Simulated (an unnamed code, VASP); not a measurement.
**Hf32O65: VASP beside the unnamed code**

```xyz
97
Lattice="10.3222 0.0000 -0.0102 0.0000 10.4237 0.0000 -1.7858 0.0000 10.5544" Properties=species:S:1:pos:R:3 pbc="T T T"
Hf    0.7921    2.3614    3.7287
Hf    3.0178    4.9667    4.1462
Hf    3.4819    2.8213    1.5001
Hf    1.2361    0.2022    1.0871
Hf   -0.1221    2.3689    9.0083
Hf    2.1457    4.9577    9.4228
Hf    2.5399    2.7476    6.8706
Hf    0.3312    0.1984    6.3545
Hf    0.7897    7.5929    3.7209
Hf    3.0367   10.1944    4.1581
Hf    3.4748    8.0132    1.5212
Hf    1.2373    5.4183    1.0796
Hf   -0.0951    7.5682    8.9920
Hf    2.1342   10.1742    9.4517
Hf    2.5978    8.0462    6.7861
Hf    0.3663    5.4240    6.3559
Hf    5.9526    2.3827    3.6994
Hf    8.2125    4.9716    4.1512
Hf    8.6447    2.8105    1.5145
Hf    6.3939    0.1956    1.0919
Hf    5.0599    2.3335    9.0187
Hf    7.2932    4.9684    9.4368
Hf    7.7490    2.8195    6.7853
Hf    5.5050    0.2149    6.3678
Hf    5.9407    7.5654    3.7309
Hf    8.1776   10.1833    4.1582
Hf    8.6358    8.0205    1.5236
Hf    6.3982    5.4134    1.0718
Hf    5.0578    7.5945    8.9943
Hf    7.3022   10.1788    9.4372
Hf    7.7484    8.0279    6.8010
Hf    5.5261    5.4423    6.3793
O     1.4730    3.8628    5.1480
O     2.3785    1.2541    2.7482
O     2.8166    1.3120    0.0995
O     1.8882    3.9270    2.5046
O     0.0389    1.6916    1.8305
O     4.6849    4.3063    0.7487
O     4.2764    3.5438    3.3023
O    -0.4256    0.8796    4.4629
O     0.5457    3.8516   10.4217
O     1.4739    1.2447    8.0216
O     1.9091    1.3286    5.3911
O     0.9645    3.9163    7.7997
O    -0.8604    1.6982    7.1044
O     3.4293    4.8294    6.5374
O     3.3071    3.3966    8.7579
O    -1.3102    0.8716    9.7472
O     1.4376    9.1014    5.1279
O     2.3825    6.4449    2.7363
O     2.8312    6.5270    0.0944
O     1.8959    9.1370    2.4960
O     0.0375    6.9090    1.8249
O     4.6739    9.4986    0.7924
O     4.2288    8.6879    3.4283
O    -0.4066    6.0921    4.4627
O     0.5499    9.0556   10.4156
O     1.5017    6.4577    8.0033
O     1.9002    6.6023    5.3470
O     1.0014    9.1435    7.7735
O    -0.8511    6.9096    7.0988
O     3.7755    9.5423    6.0483
O     3.3282    8.6868    8.7112
O    -1.3021    6.0826    9.7391
O     6.6607    3.8622    5.1152
O     7.5309    1.2502    2.7455
O     7.9847    1.3143    0.1114
O     7.0685    3.9311    2.4763
O     5.1914    1.6833    1.8172
O     9.8435    4.3001    0.7770
O     9.4036    3.4817    3.4131
O     4.7359    0.9210    4.4746
O     5.7198    3.8469   10.4085
O     6.6533    1.2574    8.0227
O     7.0831    1.3265    5.3847
O     6.1335    3.9265    7.7608
O     4.2599    1.6035    7.1851
O     8.9684    4.3091    6.0612
O     8.4812    3.4759    8.6965
O     3.8578    0.8468    9.7678
O     6.5961    9.0640    5.1361
O     7.5314    6.4608    2.7508
O     7.9845    6.5317    0.1077
O     7.0430    9.1315    2.5060
O     5.1910    6.8918    1.8294
O     9.8397    9.5095    0.7823
O     9.3857    8.6965    3.4203
O     4.7323    6.0640    4.4958
O     5.7155    9.0636   10.4200
O     6.6546    6.4498    8.0179
O     7.0828    6.5387    5.3919
O     6.1790    9.1589    7.7860
O     4.4002    7.0581    7.0607
O     8.9376    9.5143    6.0531
O     8.5081    8.6875    8.6970
O     3.8745    6.0701    9.6987
O     4.0702    3.7630    5.7187
```

Alike in both runs: functional PBE; k mesh 1 × 1 × 1; occupations fermi-dirac, width 0.01 eV; no spin polarisation.

The unnamed code relaxed the structure, and its values are those at the end. VASP's run is a single point on that final structure, the one shown.

```csv
,VASP,unnamed code
version,VASP 6.6.1,unnamed code
potentials or method,"VASP PAW PBE potentials, release 64 (Hf_pv, O)",plane-wave PAW DFT
plane-wave cutoff (eV),520,420
valence electrons in the cell,710,1222
```

|  | VASP | unnamed code | unnamed code less VASP |
| --- | --- | --- | --- |
| rms of the force components (eV/Å) | 0.038 | 0.003 | -0.0346 |

VASP's potentials hold 710 valence electrons a cell and the unnamed code's 1222, so a difference there can come from the potentials and not from the codes.

The k mesh is coarse, so the values compare programs but aren't converged. Neither program's run includes spin-orbit coupling.

Run times:

|  | VASP | unnamed code |
| --- | --- | --- |
| wall time | not given | 22 s |
| run on | 1 core | 4 threads |
| processor | AMD EPYC 7R43 (Zen 3) | AMD EPYC 7R13 (Zen 3) |
| GPUs | none | 1 NVIDIA H100 GPU |
| launch command | `mpirun -np 1 vasp_gam > vasp.out` | not recorded |

Each time is that of a single run on a shared host, so it is rough. The unnamed code's time covers its whole relaxation, of 17 steps. The unnamed code was a development build. These times show the scale of the cost.
